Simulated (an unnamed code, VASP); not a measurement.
# Sn in VASP and in the unnamed code

Contents of INCAR:

```
SYSTEM = Sn
ALGO     = Fast           ! electronic algorithm
EDIFF    = 1E-7           ! SCF threshold, eV
ENCUT    = 520            ! plane-wave cutoff, eV
GGA      = PS             ! functional
ISIF     = 2              ! what is computed and relaxed
ISMEAR   = 0              ! smearing method
IVDW     = 12             ! dispersion correction
LASPH    = .TRUE.         ! aspherical terms in the spheres
LCHARG   = .FALSE.        ! write CHGCAR
LREAL    = .FALSE.        ! projectors in reciprocal space
LWAVE    = .FALSE.        ! write WAVECAR
NBANDS   = 13             ! bands
NELM     = 60             ! most SCF steps
PREC     = Accurate       ! precision mode
SIGMA    = 0.15           ! smearing width, eV
```

File KPOINTS:

```
k-points
0
G
  24 24 24
  0 0 0
```

The input POSCAR:

```
Sn
1.0
   -1.8221530004      1.7650675686      1.9868244599
    1.8221530004     -1.7650675686      1.9868244599
    1.8221530004      1.7650675686     -1.9868244599
Sn
1
Direct
    0.0000000000      0.0000000000      0.0000000000
```

Input for the unnamed code:

```yaml
crystal:
  lattice:
    - [-1.8221530004, 1.7650675686, 1.9868244599]
    - [1.8221530004, -1.7650675686, 1.9868244599]
    - [1.8221530004, 1.7650675686, -1.9868244599]
  atoms:
    - { symbol: Sn, position: [0.0, 0.0, 0.0] }
basis:
  ecutwfc: 420
kpoints:
  mp_grid: { grid: [24, 24, 24] }
hamiltonian:
  xc: pbesol
  dispersion: d3bj
scf:
  occupations: { method: gaussian, width: 0.15 }
output:
  forces: true
  stress: true
  eigenvalues: true
```

Change from the starting cell: strain +0.0200 x Voigt [0, 1, 0, 0, 0, 0], atoms carried along.

Alike in both runs: task single point; functional PBEsol; dispersion D3(BJ); k mesh 24 × 24 × 24; occupations gaussian, width 0.15 eV; no spin polarisation.

|  | VASP | unnamed code |
| --- | --- | --- |
| version | VASP 6.6.1 | unnamed code |
| potentials or method | VASP PAW PBE potentials, release 64 (Sn_d) | scalar-relativistic, plane waves, PAW |
| plane-wave cutoff (eV) | 520 | 420 |
| valence electrons in the cell | 14 | 14 |

|  | VASP | unnamed code | unnamed code less VASP |
| --- | --- | --- | --- |
| gap on the k mesh at the Fermi level (eV) | none | none | - |
| pressure (GPa) | -1.2 | -1.2 | +0.02 |
| traceless stress, the component that is largest in VASP (GPa) | -0.25 | -0.25 | +0.004 |

VASP's potentials were made for PBE, not for PBEsol. A gap of «none» marks a metal or a gap that the smearing closes.

Cost of the runs:

|  | VASP | unnamed code |
| --- | --- | --- |
| wall time | not given | 33 s |
| run on | 1 core | 1 thread |
| processor | virtual AMD Turin | Arm Neoverse V1 |
| launch command | `mpirun -np 1 vasp_std > vasp.out` | `dft run input.yaml --threads 1 --pin off --max-ram 2560MiB --backend cpu --events-out ev --progress --plain --runs-dir out` |

Each time is that of a single run on a host shared with other jobs, which can slow it. A run may also have computed things that aren't shown. The unnamed code was a development build. These times show the scale of the cost.
